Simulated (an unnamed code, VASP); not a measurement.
One calculation of BaNa2V2CoO8, two programs

```
Na Ba V Co O
1.0
     5.54890    0.00000    0.00000
    -2.77445    4.80549    0.00000
     0.00000    0.00000    7.07410
Na Ba V Co O
2 1 2 1 8
Direct
  0.66667 0.33333 0.66590
  0.33333 0.66667 0.33410
  0.00000 0.00000 0.00000
  0.33333 0.66667 0.76420
  0.66667 0.33333 0.23580
  0.00000 0.00000 0.50000
  0.66667 0.33333 0.99810
  0.33333 0.66667 0.00190
  0.33800 0.16900 0.31930
  0.83100 0.16900 0.31930
  0.83100 0.66200 0.31930
  0.16900 0.33800 0.68070
  0.16900 0.83100 0.68070
  0.66200 0.83100 0.68070
```

Alike in both runs: task relaxation of the atoms; functional PBE; k mesh 4 × 4 × 3; occupations fermi-dirac, width 0.02 eV; collinear spin.

|  | VASP | unnamed code |
| --- | --- | --- |
| version | VASP 6.6.1 | unnamed code |
| potentials or method | VASP PAW PBE potentials, release 64 (Na_pv, Ba_sv, V_sv, Co, O) | plane-wave PAW, scalar-relativistic |
| plane-wave cutoff (eV) | 520 | 420 |
| valence electrons in the cell | 107 | 119 |

The unnamed code gave:

| Item | Value |
| --- | --- |
| net moment per atom (μB) | 0.21 |
| size of the moment on the site where the two differ most (μB) | 2.45 |

Question: What did VASP give for the same quantities?

Answer: net moment per atom (μB): 0.21; size of the moment on the site where the two differ most (μB): 2.53.

Site moments also hang on the region over which each program counts them. VASP's potentials hold 107 valence electrons a cell and the unnamed code's 119, so a difference there can come from the potentials and not from the codes. The unnamed code's warnings: stress scf threshold loose.

Neither program's run includes spin-orbit coupling.

Cost of the runs:

- unnamed code: 137 s of wall time on 1 thread of an Arm Neoverse V1, started by `dft run input.yaml --threads 1 --pin off --max-ram 3072MiB --backend cpu --events-out ev --progress --plain --runs-dir out`.

Each run was timed once on a shared host, so it is rough. The unnamed code's time covers its whole relaxation, of 5 steps. The unnamed code was a development build. These times show the scale of the cost.
